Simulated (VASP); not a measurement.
Here is a VASP 6.6.1 calculation.

The input INCAR:

```
PREC = Accurate ; ENCUT = 500
EDIFF = 1E-7 ; ISMEAR = 0
SIGMA = 0.2 ; LREAL = False
LASPH = True ; NELM = 120
ALGO = Normal ; ISIF = 3
LWAVE = False ; LCHARG = False
GGA = PE ; IBRION = 2
NSW = 36 ; EDIFFG = -0.08
GGA_COMPAT = False ; NELMIN = 4
```

KPOINTS

```
Automatic mesh
0
Gamma
  3 3 3
```

The input POSCAR:

```
B3As5
1.0
    5.2605407700      0.0000000000      0.0000000000
    0.0000000000      5.2605407700      0.0000000000
    0.0000000000      0.0000000000      5.2605407700
B As
3 5
Direct
    0.0000000000      0.5000000000      0.5000000000
    0.5000000000      0.0000000000      0.5000000000
    0.5000000000      0.5000000000      0.0000000000
    0.5000000000      0.0000000000      0.0000000000
    0.0000000000      0.5000000000      0.0000000000
    0.0000000000      0.0000000000      0.5000000000
    0.0000000000      0.0000000000      0.0000000000
    0.5000000000      0.5000000000      0.5000000000
```

Potentials or basis: VASP PAW PBE potentials, release 64 (B, As).

Run with:

```bash
$ cat potpaw_PBE.64/B/POTCAR potpaw_PBE.64/As/POTCAR > POTCAR
$ mpirun -np 1 vasp_std > vasp.out
```

Problem. Predict the relaxed cell.

Solution. a = 4.906 Å, b = 4.906 Å, c = 4.906 Å, α = 90.00°, β = 90.00°, γ = 90.00°.

Problem. Predict the relaxed volume.

Solution. 14.76 Å³/atom.

Problem. What does it give for the space group after relaxing (to 0.1 Å)?

Solution. Pm-3m (No. 221).

The path:
```
step  energy change (eV)  largest force (eV/Å)  pressure (GPa)  volume (Å³)
   1              0.0000                0.0000          -13.44       145.58
   2             -1.3622                0.0000            2.18       115.73
   3             -1.3772                0.0000           -0.11       118.10
```

Caveat: the k points lie up to 0.43 Å⁻¹ apart in the final cell, too coarse for converged energies and pressures of a metal; the volume moved by over 15 % at a fixed basis, so the end points are rough.

Run time: the PBE cell relaxation behind this (8 atoms in its input) took 36 s (wall time) on one MPI rank of Intel Xeon 8481C. The host was shared with other jobs.
